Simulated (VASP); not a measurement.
RbCl:

```
Rb Cl
1.0
     0.00000    3.20716    3.20716
     3.20716    0.00000    3.20716
     3.20716    3.20716    0.00000
Rb Cl
1 1
Direct
  0.00000 0.00000 0.00000
  0.50000 0.50000 0.50000
```

Base run:

| Quantity | Value |
| --- | --- |
| Program | VASP 6.6.1 |
| Functional | r2SCAN |
| Potentials or basis | VASP PAW PBE potentials, release 64 (Rb_sv, Cl) |
| Cutoff | 550 eV |
| k mesh | 7 × 7 × 7 |
| Occupations | fermi-dirac, width 0.05 eV |
| Spin | no spin polarisation |

Its results: band gap on the k mesh 5.86 eV; pressure 2.0 GPa.

Q: The run is repeated on the same cell with these changes: functional from r2SCAN to PBEsol; cutoff from 550 eV to 500 eV. What comes out?

A: Band gap on the k mesh 5.08 eV; pressure 1.2 GPa.

Caveats: the PAW data sets were made with another functional, which shifts forces and pressure a little.

Wall time of the runs with 2 atoms in the input: PBEsol single point, 31 s; r2SCAN single point, 1.7 min. They ran on one MPI rank of AMD EPYC 7R43 (Zen 3). Each time covers all that its run computed. The hosts were shared, so the times are rough.
